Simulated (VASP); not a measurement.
**AgCl: single point with PBE-based screened hybrid with 25 % exact exchange**

The system is AgCl.

```
CELL_PARAMETERS angstrom
0.00000 2.73500 2.73500
2.73500 0.00000 2.73500
2.73500 2.73500 0.00000
ATOMIC_POSITIONS crystal
Ag 0.00000 0.00000 0.00000
Cl 0.50000 0.50000 0.50000
```

```
Program                            : VASP 6.6.1
Task                               : single point
Functional                         : PBE-based screened hybrid with 25 % exact exchange
Potentials or basis                : VASP PAW PBE potentials, release 64 (Ag, Cl)
Cutoff                             : 520 eV
k mesh                             : 4 × 4 × 4
Occupations                        : fermi-dirac, width 0.05 eV
Spin                               : no spin polarisation
Dipole correction                  : no
Grid for exact exchange (PRECFOCK) : Normal
Share of exact exchange            : 0.25
Further INCAR settings             : ALGO = Normal; EDIFF = 1e-06; NBANDS = 16
Screening parameter                : 0.15 1/Å
```

* Pressure: 3.5 GPa
* Band gap on the k mesh: 2.56 eV (least direct gap 4.99 eV)

Levels at points of the mesh, in eV from the valence-band top:
```csv
k point,band 6,band 7,band 8,band 9,band 10,band 11,band 12,band 13
"(0.00, 0.00, 0.00)",-3.04,-2.43,-2.43,-2.43,2.56,12.62,12.62,12.62
"(0.50, 0.00, 0.00)",-2.63,-2.17,0.00,0.00,5.68,8.91,9.38,9.38
"(0.50, 0.50, 0.00)",-2.83,-2.50,-2.50,-2.40,4.11,9.52,10.67,13.84
```

Wall time 5.6 min on 1 thread of Intel(R) Xeon(R) Platinum 8259CL CPU @ 2.50GHz (Skylake/Cascade Lake) (shared host), peak memory 0.27 GiB.

Caveat: the k points lie up to 0.50 Å⁻¹ apart; the PAW data sets were made with another functional, which shifts forces and pressure a little. A k mesh can miss the band edges.
